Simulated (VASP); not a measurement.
# Pt in VASP: notebook, part 2 of 2

VASP 6.6.1.

## 5. Relaxation of cell and atoms, PBEsol, target pressure 2 GPa, at which the enthalpy is minimised

The input, INCAR:

```
SYSTEM = Pt
ALGO     = Normal         ! electronic algorithm
EDIFF    = 1E-7           ! SCF threshold, eV
EDIFFG   = -0.01          ! ionic threshold
ENCUT    = 500            ! plane-wave cutoff, eV
GGA      = PS             ! functional
GGA_COMPAT= .FALSE.      
IBRION   = 2              ! ionic algorithm
ISIF     = 3              ! what is computed and relaxed
ISMEAR   = 1              ! smearing method
ISYM     = 0            
LASPH    = .TRUE.         ! aspherical terms in the spheres
LCHARG   = .FALSE.        ! write CHGCAR
LREAL    = .FALSE.        ! projectors in reciprocal space
LWAVE    = .FALSE.        ! write WAVECAR
NELM     = 120            ! most SCF steps
NELMIN   = 4            
NSW      = 80             ! ionic steps
PREC     = Accurate       ! precision mode
PSTRESS  = 20.0         
SIGMA    = 0.15           ! smearing width, eV
```

The input, KPOINTS:

```
Automatic mesh
0
Gamma
  6 6 6
  0.5 0.5 0.5
```

The input, POSCAR:

```
Pt
1.0
    0.0000000000      1.9609000000      1.9609000000
    1.9609000000      0.0000000000      1.9609000000
    1.9609000000      1.9609000000      0.0000000000
Pt
1
Direct
    0.0000000000      0.0000000000      0.0000000000
```

Potentials or basis: VASP PAW PBE potentials, release 64 (Pt).

Launch:

```bash
cat potpaw_PBE.64/Pt/POTCAR > POTCAR
mpirun -np 1 vasp_std > vasp.out
```

OUTCAR:

```text
SYSTEM = Pt
   EDIFF = 1E-7
   EDIFFG = -0.01
   ENCUT = 500
   GGA = PS
   IBRION = 2
   ISIF = 3
   ISMEAR = 1
   ISYM = 0
   LASPH = .TRUE.
   LREAL = .FALSE.
   NELM = 120
   NELMIN = 4
   NSW = 80
   PREC = Accurate
   PSTRESS = 20.0

 ion  position               nearest neighbor table
   1  0.000  0.000  0.000-

IMPORTANT INFORMATION: All symmetrisations will be switched off!
NOSYMM: (Re-)initialisation of all symmetry stuff for point group C_1.

----------------------------------------------------------------------------------------

                                     Primitive cell

  volume of cell :      15.0798

  direct lattice vectors                    reciprocal lattice vectors
     0.000000000  1.960900000  1.960900000    -0.254984956  0.254984956  0.254984956
     1.960900000  0.000000000  1.960900000     0.254984956 -0.254984956  0.254984956
     1.960900000  1.960900000  0.000000000     0.254984956  0.254984956 -0.254984956

  length of vectors
     2.773131374  2.773131374  2.773131374     0.441646899  0.441646899  0.441646899

  position of ions in fractional coordinates (direct lattice)
     0.000000000  0.000000000  0.000000000

  ion indices of the primitive-cell ions
   primitive index   ion index
                 1           1

----------------------------------------------------------------------------------------

 KPOINTS: Automatic mesh

Automatic generation of k-mesh.
 Grid dimensions read from file:
 generate k-points for:    6    6    6

 Generating k-lattice:

  Cartesian coordinates                     Fractional coordinates (reciprocal lattice)
    -0.042497493  0.042497493  0.042497493     0.166666667  0.000000000  0.000000000
     0.042497493 -0.042497493  0.042497493     0.000000000  0.166666667  0.000000000
     0.042497493  0.042497493 -0.042497493     0.000000000  0.000000000  0.166666667

  Length of vectors
[... 87 lines left out ...]
 non-spin polarized calculation
 Methfessel and Paxton  Order N= 1 SIGMA  =   0.15
  energy-cutoff  :      500.00
  volume of cell :       15.08
 maximum number of plane-waves:       389
   NGX = 11   NGY = 11   NGZ = 11

--------------------------------------- Ionic step        1  -------------------------------------------

 number of electron      10.0000001 magnetization

 Free energy of the ion-electron system (eV)
  ---------------------------------------------------
  ext. energy  EPLUGINS =         0.00000000
  ---------------------------------------------------
  free energy    TOTEN  =        -6.98082701 eV

  energy without entropy =       -6.98175428  energy(sigma->0) =       -6.98113610

------------------------ aborting loop because EDIFF is reached ----------------------------------------

  FORCE on cell =-STRESS in cart. coord.  units (eV):
  Direction    XX          YY          ZZ          XY          YZ          ZX
  --------------------------------------------------------------------------------------
  -------------------------------------------------------------------------------------
  Total       -0.1389597     -0.1389597     -0.1389609     -0.0000009     -0.0000010     -0.0000010
  in kB      -14.7639673    -14.7639654    -14.7640923     -0.0000954     -0.0001087     -0.0001062
  external PRESSURE =     -34.7640083 kB  Pullay stress =      20.0000000 kB
[... 61 lines left out ...]
--------------------------------------- Ionic step        3  -------------------------------------------

 number of electron      10.0000000 magnetization

 Free energy of the ion-electron system (eV)
  ---------------------------------------------------
  ext. energy  EPLUGINS =         0.00000000
  ---------------------------------------------------
  free energy    TOTEN  =        -6.98059621 eV

  energy without entropy =       -6.98147962  energy(sigma->0) =       -6.98089068

 E-fermi :  11.3368     XC(G=0): -13.6969

 val. band max:       11.3156844755   @ k =   0.4167   0.4167   0.2500
 cond. band min:      11.3663689810   @ k =  -0.3333   0.0833  -0.3333
 fundamental gap:      0.0506845055
 Fermi energy:        11.3367929644

 k-point     1 :       0.0833    0.0833    0.0833
  band No.  band energies     occupation
      1       1.1758      2.00000
      2       7.3292      2.00000
      3       7.5639      2.00000
      4       7.5639      2.00000
      5       9.6154      2.00000
      6       9.6154      2.00000
      7      26.3525      0.00000
      8      29.6023      0.00000
      9      31.3759      0.00000
[... 265 lines left out ...]
 k-point    24 :       0.3333    0.0000   -0.0833
  band No.  band energies     occupation
      1       3.9960      2.00000
      2       7.4533      2.00000
      3       7.7390      2.00000
      4       8.0152      2.00000
      5      10.3222      2.00000
      6      11.5730     -0.04849
      7      20.7513      0.00000
      8      26.6672      0.00000
      9      30.1030      0.00000

 [... further k-points ...]

------------------------ aborting loop because EDIFF is reached ----------------------------------------

  FORCE on cell =-STRESS in cart. coord.  units (eV):
  Direction    XX          YY          ZZ          XY          YZ          ZX
  --------------------------------------------------------------------------------------
  -------------------------------------------------------------------------------------
  Total        0.1814416      0.1814417      0.1814408     -0.0000013     -0.0000012     -0.0000013
  in kB       19.5056947     19.5057084     19.5056110     -0.0001348     -0.0001315     -0.0001419
  external PRESSURE =      -0.4943286 kB  Pullay stress =      20.0000000 kB
[... 20 lines left out ...]
  energy  without entropy=       -6.9814796240  energy(sigma->0) =       -6.98089068

  enthalpy is  TOTEN    =        -6.7945566155 eV   P V=        0.1860395951

 reached required accuracy - stopping structural energy minimisation
```

CONTCAR:

```text
Pt
   1.00000000000000
    -0.0000000445409026    1.9532237166025672    1.9532236885813483
     1.9532237167042268   -0.0000000452669803    1.9532236891472288
     1.9532237191319057    1.9532237193591073   -0.0000000474868427
  Pt
     1
Direct
     0.9999999992208529    0.9999999997096330    0.0000000001965291

  0.00000000E+00  0.00000000E+00  0.00000000E+00
```

It used 63 s of CPU time on 1 thread of Intel(R) Xeon(R) Processor (Emerald Rapids), on a shared host.

What came out:

- Free energy: -6.9806 eV
- Relaxed volume: 14.90 Å³/atom
- Relaxed cell: a = 2.762 Å, b = 2.762 Å, c = 2.762 Å, α = 60.00°, β = 60.00°, γ = 60.00°
- Space group after relaxing (to 0.1 Å): Fm-3m (No. 225)
- Energy change on relaxing (the run minimises the enthalpy): +0.2 meV/atom
- Ionic steps: 3
- Pressure after relaxing: 2.0 GPa
- Band gap on the k mesh: zero (bands 5 and 6 overlap by 2.09 eV)

Step by step:
```tsv
step	energy change (eV)	largest force (eV/Å)	pressure (GPa)	volume (Å³)
1	0.0000	0.0000	-1.48	15.08
2	0.0255	0.0000	13.89	14.38
3	0.0002	0.0000	1.95	14.90
```

Final structure:
```
Pt
1.0
     0.00000    1.95322    1.95322
     1.95322    0.00000    1.95322
     1.95322    1.95322    0.00000
Pt
1
Direct
  0.00000 0.00000 0.00000
```

Levels at points of the mesh, in eV from the Fermi level:
| k point | band 1 | band 2 | band 3 | band 4 | band 5 | band 6 | band 7 | band 8 | band 9 |
| --- | --- | --- | --- | --- | --- | --- | --- | --- | --- |
| (0.08, 0.08, 0.08) | -10.16 | -4.01 | -3.77 | -3.77 | -1.72 | -1.72 | 15.02 | 18.27 | 20.04 |

Caveat: the k points lie up to 0.46 Å⁻¹ apart in the final cell, too coarse for converged energies and pressures of a metal; the cell is relaxed towards a set pressure, so the run minimises the enthalpy, not the energy; the PAW data sets were made with another functional, which shifts forces and pressure a little; spin-orbit coupling is left out, which moves the levels of the heavy elements.

## 6. The runs side by side

```tsv
task	cell	gap on the mesh (eV)	pressure (GPa)
relaxation of cell and atoms	relaxed from a = 2.773 Å, angles 60.0°, 1 atom	none	0.0
single point	a = 2.787 Å, angles 58.9°, 1 atom	none	1.6
single point	a = 2.781 Å, angles 58.9°, 1 atom	none	3.6
relaxation of cell and atoms	relaxed to 2 GPa from a = 2.773 Å, angles 60.0°, 1 atom	none	2.0
```

Alike in all rows: level PBEsol; potentials or basis VASP PAW PBE potentials, release 64 (Pt); no spin polarisation; k mesh 6 × 6 × 6, shifted; cutoff (eV) 500; smearing methfessel-paxton 0.15 eV.

Caveats: all runs use coarse meshes; the PAW data sets were made with another functional, which shifts forces and pressure a little; spin-orbit coupling is left out, which moves the levels of the heavy elements; the cell is relaxed towards a set pressure, so the run minimises the enthalpy, not the energy (at least some runs).

Total energies depend on the potentials used, so only differences within one code and one set of settings carry meaning.

The gap in the log of VASP goes by the Fermi energy; the results here count the filled bands.